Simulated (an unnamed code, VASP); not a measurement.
# Two plane-wave programs on CrSeO

Contents of POSCAR:

```
CrSeO
1.0
    2.9179464745      0.0000000000      0.0000000000
   -1.4589732373      2.5270157738      0.0000000000
    0.0000000000      0.0000000000     29.6375219608
Cr O Se
1 1 1
Direct
    0.3333333333      0.6666666667      0.3118933592
    0.6666666667      0.3333333333      0.3447368688
    0.6666666667      0.3333333333      0.2543771105
```

INCAR.step1

```
SYSTEM = CrSeO
PREC = Accurate
ENCUT = 520
ISMEAR = -1
SIGMA = 0.02
LREAL = .FALSE.
LASPH = .TRUE.
NELM = 80
LDIPOL = .TRUE.
IDIPOL = 3
DIPOL = 0.5 0.5 0.304
NBANDS = 19
GGA = PE
ALGO = Normal
EDIFF = 1E-4
LWAVE = .TRUE.
LCHARG = .FALSE.
```

INCAR.step2

```
SYSTEM = CrSeO
PREC = Accurate
ENCUT = 520
EDIFF = 1E-7
ISMEAR = -1
SIGMA = 0.02
LREAL = .FALSE.
LASPH = .TRUE.
NELM = 80
ALGO = Normal
ISIF = 2
LWAVE = .FALSE.
LCHARG = .FALSE.
LDIPOL = .TRUE.
IDIPOL = 3
DIPOL = 0.5 0.5 0.304
METAGGA = R2SCAN
LMIXTAU = .TRUE.
NBANDS = 19
ISTART = 1
```

The input KPOINTS:

```
regular mesh
0
G
  12 12 1
  0 0 0
```

Input for the unnamed code:

```yaml
crystal:
  lattice:
    - [2.9179464745, 0.0, 0.0]
    - [-1.4589732373, 2.5270157738, 0.0]
    - [0.0, 0.0, 29.6375219608]
  atoms:
    - { symbol: Cr, position: [0.3333333333, 0.6666666667, 0.3118933592] }
    - { symbol: O, position: [0.6666666667, 0.3333333333, 0.3447368688] }
    - { symbol: Se, position: [0.6666666667, 0.3333333333, 0.2543771105] }
  periodic: [true, true, false]
kpoints:
  mp_grid: { grid: [12, 12, 1] }
  band_path:
    path:
      - [0.0, 0.0, 0.0]
      - [0.5, 0.0, 0.0]
      - [0.3333333333, 0.3333333333, 0.0]
      - [0.4333333333, 0.1333333333, 0.0]
    npoints: 1
hamiltonian:
  xc: r2scan
scf:
  occupations: { method: fermi_dirac, width: 0.02 }
  n_extra_bands: 4
output:
  forces: true
  stress: true
  eigenvalues: true
```

Alike in both runs: task single point; functional r2SCAN; k mesh 12 × 12 × 1; occupations fermi-dirac, width 0.02 eV; no spin polarisation.

|  | VASP | unnamed code |
| --- | --- | --- |
| version | VASP 6.6.1 | unnamed code |
| potentials or method | VASP PAW PBE potentials, release 64 (Cr_pv, O, Se) | plane waves, PAW |
| plane-wave cutoff (eV) | 520 | 500 |
| valence electrons in the cell | 24 | 36 |

|  | VASP | unnamed code | unnamed code less VASP |
| --- | --- | --- | --- |
| rms of the force components (eV/Å) | 0.030 | 0.000 | -0.0304 |

VASP's potentials were made for PBE, not for r2SCAN. Atom by atom the forces differ by 0.030 eV/Å (rms over components). VASP's potentials hold 24 valence electrons a cell and the unnamed code's 36, so a difference there can come from the potentials and not from the codes.

Time and hardware:

- unnamed code: 13 s of wall time on 2 threads of an Arm Neoverse V2, started by `dft run input.yaml --threads 2 --pin off --max-ram 2764MiB --backend cpu --events-out ev --progress --plain --runs-dir out`.

Each time is that of a single run on a shared host, so it is rough. A run may also have computed things that aren't shown. The unnamed code was a development build. These times show the scale of the cost.
